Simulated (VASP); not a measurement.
# C (P6_3/mmc) in VASP: notebook

The runs below take C through single point, relaxation of cell and atoms, with PBEsol.

All numbers are computed with VASP 6.6.1; they aren't measurements. Logs are shortened: lines on timing, memory, paths and dates and some standing lists are left out, and cuts for length are marked.

### Step 1. The cell of the first run

The structure is hexagonal, space group P6_3/mmc (No. 194). The conventional cell has a = 2.499 Å, b = 2.499 Å, c = 4.161 Å, α = 90.00°, β = 90.00°, γ = 120.00°. C (site symmetry 3m) has 4 C at 1.53 to 1.56 Å within 2.0 Å.

### Step 2. Single point, PBEsol

INCAR

```
SYSTEM = C
  PREC = Accurate
  ENCUT = 600
  EDIFF = 1E-6
  ISMEAR = 0
  SIGMA = 0.1
  LREAL = .FALSE.
  LASPH = .TRUE.
  NELM = 120
  ALGO = Normal
  ISIF = 2
  LWAVE = .FALSE.
  LCHARG = .TRUE.
  GGA = PS
  LELF = .TRUE.
  LVHAR = .TRUE.
  NBANDS = 16
  GGA_COMPAT = .FALSE.
```

KPOINTS

```
Automatic mesh
0
G
  9 9 6
  0 0 0
```

POSCAR

```
C
1.0
    2.4986121394      0.0000000000      0.0000000000
   -1.2493060697      2.1638615869      0.0000000000
    0.0000000000      0.0000000000      4.1610155871
C
4
Direct
    0.3333333333      0.6666666667     -0.0001385515
    0.6666666667      0.3333333333      0.4998614485
    0.3333333333      0.6666666667      0.3741385515
    0.6666666667      0.3333333333      0.8741385515
```

Potentials or basis: VASP PAW PBE potentials, release 64 (C).

Launch:

```console
$ cat potpaw_PBE.64/C/POTCAR > POTCAR
$ mpirun -np 1 vasp_std > vasp.out
```

OUTCAR:

```text
SYSTEM = C
   PREC = Accurate
   ENCUT = 600
   EDIFF = 1E-6
   ISMEAR = 0
   LREAL = .FALSE.
   LASPH = .TRUE.
   NELM = 120
   ISIF = 2
   GGA = PS

 ion  position               nearest neighbor table
   1  0.333  0.667  1.000-   4 1.53   4 1.53   4 1.53   3 1.56
   2  0.667  0.333  0.500-   3 1.53   3 1.53   3 1.53   4 1.56
   3  0.333  0.667  0.374-   2 1.53   2 1.53   2 1.53   1 1.56
   4  0.667  0.333  0.874-   1 1.53   1 1.53   1 1.53   2 1.56

  LATTYP: Found a hexagonal cell.
 ALAT       =     2.4986121394
 C/A-ratio  =     1.6653307336

  Lattice vectors:

 A1 = (   2.4986121394,   0.0000000000,   0.0000000000)
 A2 = (  -1.2493060697,   2.1638615869,   0.0000000000)
 A3 = (   0.0000000000,   0.0000000000,   4.1610155871)

Analysis of symmetry for initial positions (statically):
=====================================================================
 Subroutine PRICEL returns:
 Original cell was already a primitive cell.

 Routine SETGRP: Setting up the symmetry group for a
 hexagonal supercell.

 Subroutine GETGRP returns: Found 24 space group operations
 (whereof  6 operations were pure point group operations)
 out of a pool of 24 trial point group operations.

The static configuration has the point symmetry C_3v.
 The point group associated with its full space group is D_6h.

Analysis of symmetry for dynamics (positions and initial velocities):
=====================================================================
 Subroutine PRICEL returns:
 Original cell was already a primitive cell.

 Routine SETGRP: Setting up the symmetry group for a
 hexagonal supercell.

 Subroutine GETGRP returns: Found 24 space group operations
 (whereof  6 operations were pure point group operations)
 out of a pool of 24 trial point group operations.

The dynamic configuration has the point symmetry C_3v.
 The point group associated with its full space group is D_6h.

 Subroutine INISYM returns: Found 24 space group operations
 (whereof  6 operations are pure point group operations),
 and found     1 'primitive' translations

----------------------------------------------------------------------------------------

                                     Primitive cell

  volume of cell :      22.4972

  direct lattice vectors                    reciprocal lattice vectors
     2.498612139  0.000000000  0.000000000     0.400222181  0.231068384  0.000000000
    -1.249306070  2.163861587  0.000000000     0.000000000  0.462136768  0.000000000
     0.000000000  0.000000000  4.161015587     0.000000000  0.000000000  0.240325944

  length of vectors
     2.498612139  2.498612139  4.161015587     0.462136768  0.462136768  0.240325944

  position of ions in fractional coordinates (direct lattice)
     0.333333333  0.666666667  0.999861448
     0.666666667  0.333333333  0.499861448
     0.333333333  0.666666667  0.374138552
     0.666666667  0.333333333  0.874138552

  ion indices of the primitive-cell ions
   primitive index   ion index
                 1           1
                 2           2
                 3           3
                 4           4

----------------------------------------------------------------------------------------

 KPOINTS: Automatic mesh

Automatic generation of k-mesh.
 Grid dimensions read from file:
 generate k-points for:    9    9    6

 Generating k-lattice:

  Cartesian coordinates                     Fractional coordinates (reciprocal lattice)
     0.044469131  0.025674265  0.000000000     0.111111111 -0.000000000  0.000000000
     0.000000000  0.051348530  0.000000000     0.000000000  0.111111111  0.000000000
     0.000000000  0.000000000  0.040054324     0.000000000  0.000000000  0.166666667

  Length of vectors
     0.051348530  0.051348530  0.040054324

  Shift w.r.t. Gamma in fractional coordinates (k-lattice)
     0.000000000  0.000000000  0.000000000

 Subroutine IBZKPT returns following result:
 ===========================================

 Found     48 irreducible k-points:

 Following reciprocal coordinates:
            Coordinates               Weight
  0.000000  0.000000  0.000000      1.000000
  0.111111  0.000000  0.000000      6.000000
  0.222222  0.000000  0.000000      6.000000
  0.333333  0.000000  0.000000      6.000000
  0.444444  0.000000  0.000000      6.000000
  0.111111  0.111111  0.000000      6.000000
[... 16 lines left out ...]
  0.333333  0.222222  0.166667     24.000000
  0.333333  0.333333  0.166667      4.000000
 [... further k-points ...]
   k-points           NKPTS =     48   k-points in BZ     NKDIM =     48   number of bands    NBANDS=     16
   number of dos      NEDOS =    301   number of ions     NIONS =      4
   total plane-waves  NPLWV =  14400
   dimension x,y,z NGX =    20 NGY =   20 NGZ =   36
   dimension x,y,z NGXF=    40 NGYF=   40 NGZF=   72
   ions per type =               4
   NGX,Y,Z   is equivalent  to a cutoff of  13.31, 13.31, 14.38 a.u.
   NGXF,Y,Z  is equivalent  to a cutoff of  26.61, 26.61, 28.77 a.u.
 SYSTEM =  C
   PREC   = accura    normal or accurate (medium, high low for compatibility)
   ISTART =      0    job   : 0-new  1-cont  2-samecut
   ICHARG =      2    charge: 1-file 2-atom 10-const
   ISPIN  =      1    spin polarized calculation?
   LNONCOLLINEAR =      F non collinear calculations
   LSORBIT =      F    spin-orbit coupling
   LASPH  =      T    aspherical Exc in radial PAW
   ENCUT  =  600.0 eV  44.10 Ry    6.64 a.u.   4.99  4.99  8.31*2*pi/ulx,y,z
   NELM   =    120;   NELMIN=  2; NELMDL= -5     # of ELM steps
   EDIFF  = 0.1E-05   stopping-criterion for ELM
   LREAL  =      F    real-space projection
   EDIFFG = 0.1E-04   stopping-criterion for IOM
   NSW    =      0    number of steps for IOM
   IBRION =     -1    ionic relax: 0-MD 1-quasi-New 2-CG
   NFREE  =      0    steps in history (QN), initial steepest desc. (CG)
   ISIF   =      2    stress and relaxation
   ISYM   =      2    0-nonsym 1-usesym 2-fastsym
   POTIM  = 0.5000    time-step for ionic-motion
   TEBEG  =    0.0;   TEEND  =   0.0 temperature during run
   PSTRESS=    0.0 pullay stress
   NELECT =      16.0000    total number of electrons
   NUPDOWN=      -1.0000    fix difference up-down
   EMIN   =  10.00;   EMAX   =-10.00  energy-range for DOS
   EFERMI =   0.00;   METHOD = LEGACY
   ISMEAR =     0;   SIGMA  =   0.10  broadening in eV -4-tet -1-fermi 0-gaus
   EFERMI_NEDOS =   21; number of points for ismear=-14 and -15
   IALGO  =     38    algorithm
   IMIX   =      4    mixing-type and parameters
     AMIX     =   0.40;   BMIX     =  1.00
     AMIX_MAG =   1.60;   BMIX_MAG =  1.00
  volume/ion in A,a.u.               =       5.62        37.95
  Fermi-wavevector in a.u.,A,eV,Ry     =   1.461298  2.761454 29.053790  2.135393
  Thomas-Fermi vector in A             =   2.577647
   LORBIT       =      0    0 simple, 1 ext, 2 COOP (PROOUT), +10 PAW based schemes
   GGA     = PS    functional components
   LHFCALC =     F    Hartree Fock is set to
   AEXX    =    0.0000 exact exchange contribution
   IVDW    =     0    specifies the selected vdW correction
   LEPSILON=     F    determine dielectric tensor
   LRPA    =     F    only Hartree local field effects (RPA)
 non-spin polarized calculation
 Gauss-broadening in eV      SIGMA  =   0.10
  energy-cutoff  :      600.00
  volume of cell :       22.50
 maximum number of plane-waves:       768
 NGX is ok and might be reduce to    20

 number of electron      16.0000002 magnetization

 Free energy of the ion-electron system (eV)
  ---------------------------------------------------
  ext. energy  EPLUGINS =         0.00000000
  ---------------------------------------------------
  free energy    TOTEN  =       -38.41275917 eV

  energy without entropy =      -38.41275917  energy(sigma->0) =      -38.41275917

 E-fermi :  10.5529     XC(G=0): -13.4682

 val. band max:       10.1347242236   @ k =   0.0000   0.0000   0.0000
 cond. band min:      13.1670545806   @ k =   0.3333   0.3333   0.0000
 fundamental gap:      3.0323303570
 Fermi energy:        10.5529223355

 k-point     1 :       0.0000    0.0000    0.0000
  band No.  band energies     occupation
      1     -11.8266      2.00000
      2      -6.1572      2.00000
      3      -3.7649      2.00000
      4       7.0091      2.00000
      5       7.0091      2.00000
      6       9.6150      2.00000
[... 8 lines left out ...]
     15      24.4977      0.00000
     16      27.5912      0.00000

 k-point     2 :       0.1111    0.0000    0.0000
  band No.  band energies     occupation
      1     -11.5172      2.00000
      2      -5.8793      2.00000
      3      -3.4745      2.00000
      4       5.5486      2.00000
      5       6.4013      2.00000
      6       8.8982      2.00000
[... 8 lines left out ...]
     15      24.8505      0.00000
     16      26.5078      0.00000

 k-point     3 :       0.2222    0.0000    0.0000
  band No.  band energies     occupation
      1     -10.5954      2.00000
      2      -5.0505      2.00000
      3      -2.6433      2.00000
      4       2.5134      2.00000
      5       5.2202      2.00000
      6       6.2949      2.00000
[... 8 lines left out ...]
     15      24.5506      0.00000
     16      25.7530      0.00000

 k-point     4 :       0.3333    0.0000    0.0000
  band No.  band energies     occupation
      1      -9.0884      2.00000
      2      -3.6905      2.00000
      3      -1.7855      2.00000
      4      -0.3088      2.00000
      5       3.4202      2.00000
      6       4.2034      2.00000
[... 8 lines left out ...]
     15      25.1149      0.00000
     16      26.4146      0.00000
[... 324 lines left out ...]
 k-point    22 :       0.2222    0.2222    0.1667
  band No.  band energies     occupation
      1      -8.0220      2.00000
      2      -3.9443      2.00000
      3      -1.1817      2.00000
      4       1.2176      2.00000
      5       1.4093      2.00000
      6       2.6057      2.00000
[... 8 lines left out ...]
     15      23.7805      0.00000
     16      26.3690      0.00000

 k-point    23 :       0.3333    0.2222    0.1667
  band No.  band energies     occupation
      1      -6.1165      2.00000
      2      -3.4066      2.00000
      3      -2.0106      2.00000
      4       0.2124      2.00000
      5       0.5915      2.00000
      6       2.4992      2.00000
[... 8 lines left out ...]
     15      25.3006      0.00000
     16      26.6489      0.00000

 k-point    24 :       0.3333    0.3333    0.1667
  band No.  band energies     occupation
      1      -4.4225      2.00000
      2      -4.4225      2.00000
      3      -1.0171      2.00000
      4      -0.4579      2.00000
      5      -0.4579      2.00000
      6       2.5188      2.00000
[... 8 lines left out ...]
     15      25.7444      0.00000
     16      25.7444      0.00000

 [... further k-points ...]

------------------------ aborting loop because EDIFF is reached ----------------------------------------

  FORCE on cell =-STRESS in cart. coord.  units (eV):
  Direction    XX          YY          ZZ          XY          YZ          ZX
  --------------------------------------------------------------------------------------
  -------------------------------------------------------------------------------------
  Total        0.0798145      0.0798145      0.0422558      0.0000000      0.0000000      0.0000000
  in kB        5.6841426      5.6841426      3.0093230      0.0000000      0.0000000      0.0000000
  external PRESSURE =       4.7925360 kB  Pullay stress =       0.0000000 kB

 VOLUME and BASIS-vectors are now :
 -----------------------------------------------------------------------------
  energy-cutoff  :      600.00
  volume of cell :       22.50
      direct lattice vectors                 reciprocal lattice vectors
     2.498612139  0.000000000  0.000000000     0.400222181  0.231068384  0.000000000
    -1.249306070  2.163861587  0.000000000     0.000000000  0.462136768  0.000000000
     0.000000000  0.000000000  4.161015587     0.000000000  0.000000000  0.240325944

 POSITION                                       TOTAL-FORCE (eV/Angst)
 -----------------------------------------------------------------------------------
     -0.00000      1.44257      4.16044        -0.000000      0.000000     -0.013284
      1.24931      0.72129      2.07993         0.000000     -0.000000     -0.013284
     -0.00000      1.44257      1.55680        -0.000000     -0.000000      0.013284
      1.24931      0.72129      3.63730         0.000000      0.000000      0.013284
 -----------------------------------------------------------------------------------
    total drift:                               -0.000000      0.000000     -0.000006

  FREE ENERGIE OF THE ION-ELECTRON SYSTEM (eV)
  ---------------------------------------------------
  free  energy   TOTEN  =       -38.4127591689 eV

  energy  without entropy=      -38.4127591689  energy(sigma->0) =      -38.41275917
```

It took 15 s on 1 thread of Intel Xeon 8481C, shared host; peak memory 0.14 GiB.

Results:

* Free energy: -38.4128 eV
* Pressure: 0.5 GPa
* Largest force: 0.013 eV/Å
* Band gap on the k mesh: 3.03 eV (least direct gap 4.92 eV)

Forces on the atoms (eV/Å):
```
C    0.000  0.000 -0.013
C    0.000  0.000 -0.013
C    0.000  0.000  0.013
C    0.000  0.000  0.013
```

Caveat: the PAW data sets were made with another functional, which shifts forces and pressure a little. A k mesh can miss the band edges.

[end of part 1 of 2]
